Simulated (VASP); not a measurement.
# SiO2 (P3_221) in VASP: relaxation of cell and atoms with PBE

Aim: the relaxation of cell and atoms of SiO2 with PBE.

All numbers are computed with VASP 6.6.1; they aren't measurements. Logs are shortened: lines on timing, memory, paths and dates and some standing lists are left out, and cuts for length are marked.

## 1. The cell of the first run

Symmetry: P3_221, No. 154, trigonal system. Conventional cell: a = 5.014 Å, b = 5.014 Å, c = 5.513 Å, α = 90.00°, β = 90.00°, γ = 120.00°. Within 2.2 Å of Si (site symmetry 2) lie 4 O at 1.64 to 1.65 Å. O (site symmetry 1) has 2 Si at 1.64 to 1.65 Å within 2.2 Å.

## 2. Relaxation of cell and atoms, PBE

Contents of INCAR:

```
SYSTEM = SiO2
  ALGO = Normal
  EDIFF = 1E-7
  EDIFFG = -0.01
  ENCUT = 600
  GGA = PE
  GGA_COMPAT = .FALSE.
  IBRION = 2
  ISIF = 3
  ISMEAR = 0
  LASPH = .TRUE.
  LCHARG = .FALSE.
  LREAL = .FALSE.
  LWAVE = .FALSE.
  NELM = 120
  NELMIN = 4
  NSW = 40
  PREC = Accurate
  SIGMA = 0.01
```

Contents of KPOINTS:

```
k-points
0
G
  3 3 3
  0 0 0
```

Contents of POSCAR:

```
SiO2
1.0
    5.0143200000      0.0000000000      0.0000000000
   -2.5071600000      4.3425285000      0.0000000000
    0.0000000000      0.0000000000      5.5131000000
Si O
3 6
Direct
    0.4697000000      0.0000000000      0.6666666670
    0.0000000000      0.4697000000      0.3333333330
    0.5303000000      0.5303000000      0.0000000000
    0.4135000000      0.2669000000      0.7858000000
    0.7331000000      0.1466000000      0.4524666670
    0.8534000000      0.5865000000      0.1191333330
    0.2669000000      0.4135000000      0.2142000000
    0.1466000000      0.7331000000      0.5475333330
    0.5865000000      0.8534000000      0.8808666670
```

Potentials or basis: VASP PAW PBE potentials, release 64 (Si, O).

Run with:

```
$ cat potpaw_PBE.64/Si/POTCAR potpaw_PBE.64/O/POTCAR > POTCAR
$ mpirun -np 1 vasp_std > vasp.out
```

OUTCAR:

```text
SYSTEM = SiO2
   EDIFF = 1E-7
   EDIFFG = -0.01
   ENCUT = 600
   GGA = PE
   IBRION = 2
   ISIF = 3
   ISMEAR = 0
   LASPH = .TRUE.
   LREAL = .FALSE.
   NELM = 120
   NELMIN = 4
   NSW = 40
   PREC = Accurate

 ion  position               nearest neighbor table
   1  0.470  0.000  0.667-   4 1.64   8 1.64   5 1.65   9 1.65   3 3.12   3 3.12   2 3.12   2 3.12

   2  0.000  0.470  0.333-   7 1.64   5 1.64   8 1.65   6 1.65   3 3.12   3 3.12   1 3.12   1 3.12

   3  0.530  0.530  0.000-   9 1.64   6 1.64   4 1.65   7 1.65   1 3.12   1 3.12   2 3.12   2 3.12

   4  0.413  0.267  0.786-   1 1.64   3 1.65
   5  0.733  0.147  0.452-   2 1.64   1 1.65
   6  0.853  0.587  0.119-   3 1.64   2 1.65
   7  0.267  0.413  0.214-   2 1.64   3 1.65
   8  0.147  0.733  0.548-   1 1.64   2 1.65
   9  0.587  0.853  0.881-   3 1.64   1 1.65

  LATTYP: Found a hexagonal cell.
 ALAT       =     5.0143200000
 C/A-ratio  =     1.0994711147

  Lattice vectors:

 A1 = (   5.0143200000,   0.0000000000,   0.0000000000)
 A2 = (  -2.5071600000,   4.3425285000,   0.0000000000)
 A3 = (   0.0000000000,   0.0000000000,   5.5131000000)

Analysis of symmetry for initial positions (statically):
=====================================================================
 Subroutine PRICEL returns:
 Original cell was already a primitive cell.

 Routine SETGRP: Setting up the symmetry group for a
 hexagonal supercell.

 Subroutine GETGRP returns: Found  6 space group operations
 (whereof  2 operations were pure point group operations)
 out of a pool of 24 trial point group operations.

The static configuration has the point symmetry C_2 .
 The point group associated with its full space group is D_3 .

Analysis of symmetry for dynamics (positions and initial velocities):
=====================================================================
 Subroutine PRICEL returns:
 Original cell was already a primitive cell.

 Routine SETGRP: Setting up the symmetry group for a
 hexagonal supercell.

 Subroutine GETGRP returns: Found  6 space group operations
 (whereof  2 operations were pure point group operations)
 out of a pool of 24 trial point group operations.

The dynamic configuration has the point symmetry C_2 .
 The point group associated with its full space group is D_3 .

 Subroutine INISYM returns: Found  6 space group operations
 (whereof  2 operations are pure point group operations),
 and found     1 'primitive' translations

----------------------------------------------------------------------------------------

                                     Primitive cell

  volume of cell :     120.0468

  direct lattice vectors                    reciprocal lattice vectors
     5.014320000  0.000000000  0.000000000     0.199428836  0.115140292  0.000000000
    -2.507160000  4.342528500  0.000000000     0.000000000  0.230280584  0.000000000
     0.000000000  0.000000000  5.513100000     0.000000000  0.000000000  0.181386153

  length of vectors
     5.014320000  5.014319998  5.513100000     0.230280584  0.230280584  0.181386153

  position of ions in fractional coordinates (direct lattice)
     0.469700000  0.000000000  0.666666667
     0.000000000  0.469700000  0.333333333
     0.530300000  0.530300000  0.000000000
     0.413500000  0.266900000  0.785800000
     0.733100000  0.146600000  0.452466667
     0.853400000  0.586500000  0.119133333
     0.266900000  0.413500000  0.214200000
     0.146600000  0.733100000  0.547533333
     0.586500000  0.853400000  0.880866667

  ion indices of the primitive-cell ions
   primitive index   ion index
                 1           1
                 2           2
                 3           3
                 4           4
                 5           5
                 6           6
                 7           7
                 8           8
                 9           9

----------------------------------------------------------------------------------------

 KPOINTS: k-points

Automatic generation of k-mesh.
 Grid dimensions read from file:
 generate k-points for:    3    3    3

 Generating k-lattice:

  Cartesian coordinates                     Fractional coordinates (reciprocal lattice)
     0.066476279  0.038380097  0.000000000     0.333333333  0.000000000  0.000000000
     0.000000000  0.076760195  0.000000000     0.000000000  0.333333333  0.000000000
     0.000000000  0.000000000  0.060462051     0.000000000  0.000000000  0.333333333

  Length of vectors
     0.076760195  0.076760195  0.060462051

  Shift w.r.t. Gamma in fractional coordinates (k-lattice)
     0.000000000  0.000000000  0.000000000

 Subroutine IBZKPT returns following result:
 ===========================================

 Found      7 irreducible k-points:

 Following reciprocal coordinates:
            Coordinates               Weight
  0.000000  0.000000  0.000000      1.000000
  0.333333  0.000000  0.000000      6.000000
  0.333333  0.333333  0.000000      2.000000
  0.000000  0.000000  0.333333      2.000000
  0.333333  0.000000  0.333333      6.000000
  0.000000  0.333333  0.333333      6.000000
  0.333333  0.333333  0.333333      4.000000
   k-points           NKPTS =      7   k-points in BZ     NKDIM =      7   number of bands    NBANDS=     29
   number of dos      NEDOS =    301   number of ions     NIONS =      9
   total plane-waves  NPLWV =  76800
   dimension x,y,z NGX =    40 NGY =   40 NGZ =   48
   dimension x,y,z NGXF=    80 NGYF=   80 NGZF=   96
   ions per type =               3   6
   NGX,Y,Z   is equivalent  to a cutoff of  13.26, 13.26, 14.47 a.u.
   NGXF,Y,Z  is equivalent  to a cutoff of  26.52, 26.52, 28.95 a.u.
 SYSTEM =  SiO2
   PREC   = accura    normal or accurate (medium, high low for compatibility)
   ISTART =      0    job   : 0-new  1-cont  2-samecut
   ICHARG =      2    charge: 1-file 2-atom 10-const
   ISPIN  =      1    spin polarized calculation?
   LNONCOLLINEAR =      F non collinear calculations
   LSORBIT =      F    spin-orbit coupling
   LASPH  =      T    aspherical Exc in radial PAW
   ENCUT  =  600.0 eV  44.10 Ry    6.64 a.u.  10.01 10.01 11.01*2*pi/ulx,y,z
   NELM   =    120;   NELMIN=  4; NELMDL= -5     # of ELM steps
   EDIFF  = 0.1E-06   stopping-criterion for ELM
   LREAL  =      F    real-space projection
   EDIFFG = -.1E-01   stopping-criterion for IOM
   NSW    =     40    number of steps for IOM
   IBRION =      2    ionic relax: 0-MD 1-quasi-New 2-CG
   NFREE  =      1    steps in history (QN), initial steepest desc. (CG)
   ISIF   =      3    stress and relaxation
   ISYM   =      2    0-nonsym 1-usesym 2-fastsym
   POTIM  = 0.5000    time-step for ionic-motion
   TEBEG  =    0.0;   TEEND  =   0.0 temperature during run
   PSTRESS=    0.0 pullay stress
   NELECT =      48.0000    total number of electrons
   NUPDOWN=      -1.0000    fix difference up-down
   EMIN   =  10.00;   EMAX   =-10.00  energy-range for DOS
   EFERMI =   0.00;   METHOD = LEGACY
   ISMEAR =     0;   SIGMA  =   0.01  broadening in eV -4-tet -1-fermi 0-gaus
   EFERMI_NEDOS =   21; number of points for ismear=-14 and -15
   IALGO  =     38    algorithm
   IMIX   =      4    mixing-type and parameters
     AMIX     =   0.40;   BMIX     =  1.00
     AMIX_MAG =   1.60;   BMIX_MAG =  1.00
  volume/ion in A,a.u.               =      13.34        90.01
  Fermi-wavevector in a.u.,A,eV,Ry     =   1.206068  2.279138 19.791027  1.454599
  Thomas-Fermi vector in A             =   2.341746
   LORBIT       =      0    0 simple, 1 ext, 2 COOP (PROOUT), +10 PAW based schemes
   GGA     = PE    functional components
   LHFCALC =     F    Hartree Fock is set to
   AEXX    =    0.0000 exact exchange contribution
   IVDW    =     0    specifies the selected vdW correction
   LEPSILON=     F    determine dielectric tensor
   LRPA    =     F    only Hartree local field effects (RPA)
 conjugate gradient relaxation of ions
 non-spin polarized calculation
 Gauss-broadening in eV      SIGMA  =   0.01
  energy-cutoff  :      600.00
  volume of cell :      120.05
 maximum number of plane-waves:      4026
   NGX = 21   NGY = 21   NGZ = 23

--------------------------------------- Ionic step        1  -------------------------------------------

 number of electron      48.0000006 magnetization

 Free energy of the ion-electron system (eV)
  ---------------------------------------------------
  ext. energy  EPLUGINS =         0.00000000
  ---------------------------------------------------
  free energy    TOTEN  =       -71.12387119 eV

  energy without entropy =      -71.12387119  energy(sigma->0) =      -71.12387119

------------------------ aborting loop because EDIFF is reached ----------------------------------------

  FORCE on cell =-STRESS in cart. coord.  units (eV):
  Direction    XX          YY          ZZ          XY          YZ          ZX
  --------------------------------------------------------------------------------------
  -------------------------------------------------------------------------------------
  Total       -2.8913225     -2.8913225     -3.1935138      0.0000000     -0.0000000      0.0000000
  in kB      -38.5883786    -38.5883786    -42.6215056      0.0000000     -0.0000000      0.0000000
  external PRESSURE =     -39.9327543 kB  Pullay stress =       0.0000000 kB
[... 28 lines left out ...]
  energy  without entropy=      -71.1238711906  energy(sigma->0) =      -71.12387119

--------------------------------------- Ionic step        2  -------------------------------------------

 number of electron      48.0000007 magnetization

 E-fermi :   1.0870     XC(G=0):  -9.1439

 val. band max:        1.0095719792   @ k =   0.3333   0.3333   0.0000
 cond. band min:       6.9663910525   @ k =   0.0000   0.0000   0.0000
 fundamental gap:      5.9568190733
 Fermi energy:         1.0870324258

 k-point     1 :       0.0000    0.0000    0.0000
  band No.  band energies     occupation
      1     -18.4144      2.00000
      2     -16.8977      2.00000
      3     -16.8977      2.00000
      4     -16.2706      2.00000
      5     -16.2193      2.00000
      6     -16.2193      2.00000
[... 292 lines left out ...]
  FREE ENERGIE OF THE ION-ELECTRON SYSTEM (eV)
  ---------------------------------------------------
  free  energy   TOTEN  =       -71.1600991555 eV

  energy  without entropy=      -71.1600991555  energy(sigma->0) =      -71.16009916

[... ionic steps 4 to 22 ...]

--------------------------------------- Ionic step       23  -------------------------------------------

 number of electron      47.9999993 magnetization

------------------------ aborting loop because EDIFF is reached ----------------------------------------

  FORCE on cell =-STRESS in cart. coord.  units (eV):
  Direction    XX          YY          ZZ          XY          YZ          ZX
  --------------------------------------------------------------------------------------
  -------------------------------------------------------------------------------------
  Total        0.1237990      0.1237990      0.0862107      0.0000000     -0.0000000      0.0000000
  in kB        1.6635574      1.6635574      1.1584614      0.0000000     -0.0000000      0.0000000
  external PRESSURE =       1.4951921 kB  Pullay stress =       0.0000000 kB
[... 71 lines left out ...]
  energy  without entropy=      -71.1672189846  energy(sigma->0) =      -71.16721898

--------------------------------------- Ionic step       25  -------------------------------------------

 number of electron      47.9999993 magnetization

 Free energy of the ion-electron system (eV)
  ---------------------------------------------------
  ext. energy  EPLUGINS =         0.00000000
  ---------------------------------------------------
  free energy    TOTEN  =       -71.16729844 eV

  energy without entropy =      -71.16729844  energy(sigma->0) =      -71.16729844

 E-fermi :   0.7579     XC(G=0):  -8.9436

 val. band max:        0.6901039837   @ k =   0.3333   0.3333   0.0000
 cond. band min:       6.3922044562   @ k =   0.0000   0.0000   0.0000
 fundamental gap:      5.7021004725
 Fermi energy:         0.7578513198

 k-point     1 :       0.0000    0.0000    0.0000
  band No.  band energies     occupation
      1     -18.5593      2.00000
      2     -17.1147      2.00000
      3     -17.1147      2.00000
      4     -16.5104      2.00000
      5     -16.4748      2.00000
      6     -16.4748      2.00000
[... 249 lines left out ...]
  FREE ENERGIE OF THE ION-ELECTRON SYSTEM (eV)
  ---------------------------------------------------
  free  energy   TOTEN  =       -71.1672984431 eV

  energy  without entropy=      -71.1672984431  energy(sigma->0) =      -71.16729844

 reached required accuracy - stopping structural energy minimisation
```

Run time: 8.6 min. Hardware: 1 thread of Intel Xeon Platinum 8488C (Sapphire Rapids), shared host; peak memory 0.26 GiB.

Results:

- Free energy: -71.1673 eV
- Relaxed volume: 13.26 Å³/atom
- Relaxed cell: a = 5.005 Å, b = 5.005 Å, c = 5.501 Å, α = 90.00°, β = 90.00°, γ = 120.00°
- Space group after relaxing (to 0.05 Å): P3_221 (No. 154)
- Energy gained by relaxing: 4.8 meV/atom
- Ionic steps: 25
- Pressure after relaxing: 0.0 GPa
- Largest force after relaxing: 0.008 eV/Å
- Band gap on the k mesh: 5.70 eV, indirect (least direct gap 6.03 eV)

Forces on the atoms (eV/Å):
```
Si  -0.002  0.000  0.000
Si   0.001 -0.001  0.000
Si   0.001  0.001  0.000
O    0.005 -0.004  0.004
O    0.001  0.007  0.004
O   -0.006 -0.003  0.004
O   -0.006  0.003 -0.004
O    0.005  0.004 -0.004
O    0.001 -0.007 -0.004
```

Step by step:
| step | energy change (eV) | largest force (eV/Å) | pressure (GPa) | volume (Å³) |
| --- | --- | --- | --- | --- |
| 1 | 0.0000 | 0.2694 | -3.99 | 120.05 |
| 2 | 0.0346 | 0.4813 | 6.02 | 114.36 |
| 3 | -0.0362 | 0.0763 | -0.06 | 117.62 |
| 4 | -0.0362 | 0.0787 | 0.02 | 117.58 |
| 5 | -0.0360 | 0.1488 | 0.23 | 117.47 |
| 6 | -0.0366 | 0.0558 | 0.11 | 117.53 |
| 7 | -0.0372 | 0.0397 | 0.02 | 117.61 |
| 8 | -0.0380 | 0.0597 | -0.24 | 117.85 |
| 9 | -0.0384 | 0.0508 | -0.09 | 117.81 |
| 10 | -0.0388 | 0.0522 | 0.20 | 117.72 |
| 11 | -0.0392 | 0.0358 | 0.22 | 117.79 |
| 12 | -0.0398 | 0.0775 | 0.27 | 117.96 |
| 13 | -0.0399 | 0.0989 | 0.29 | 118.02 |
| 14 | -0.0400 | 0.0965 | 0.28 | 118.06 |
| 15 | -0.0404 | 0.0904 | 0.24 | 118.17 |
| 16 | -0.0412 | 0.0923 | 0.18 | 118.39 |
| 17 | -0.0421 | 0.0963 | 0.05 | 118.85 |
| 18 | -0.0423 | 0.1050 | -0.26 | 119.75 |
| 19 | -0.0425 | 0.1012 | -0.12 | 119.36 |
| 20 | -0.0428 | 0.0497 | -0.05 | 119.33 |
| 21 | -0.0429 | 0.0474 | -0.01 | 119.31 |
| 22 | -0.0431 | 0.0362 | 0.03 | 119.29 |
| 23 | -0.0433 | 0.0157 | 0.15 | 119.23 |
| 24 | -0.0433 | 0.0151 | 0.17 | 119.22 |
| 25 | -0.0434 | 0.0080 | 0.03 | 119.32 |

Final structure:
```yaml
crystal:
  lattice:
    - [5.00457, 0.00000, 0.00000]
    - [-2.50228, 4.33408, 0.00000]
    - [0.00000, 0.00000, 5.50115]
  atoms:
    - { symbol: Si, position: [0.47455, 0.00000, 0.66667] }
    - { symbol: Si, position: [0.00000, 0.47455, 0.33333] }
    - { symbol: Si, position: [0.52545, 0.52545, 0.00000] }
    - { symbol: O, position: [0.41423, 0.25931, 0.79195] }
    - { symbol: O, position: [0.74069, 0.15492, 0.45862] }
    - { symbol: O, position: [0.84508, 0.58577, 0.12528] }
    - { symbol: O, position: [0.25931, 0.41423, 0.20805] }
    - { symbol: O, position: [0.15492, 0.74069, 0.54138] }
    - { symbol: O, position: [0.58577, 0.84508, 0.87472] }
```

Levels at points of the mesh, in eV from the valence-band top:
```
           k point  band 22  band 23  band 24  band 25  band 26  band 27
(0.00, 0.00, 0.00)    -0.55    -0.32    -0.32     5.70     9.09     9.09
```

Caveat: the k points lie up to 0.48 Å⁻¹ apart in the final cell. A k mesh can miss the band edges.
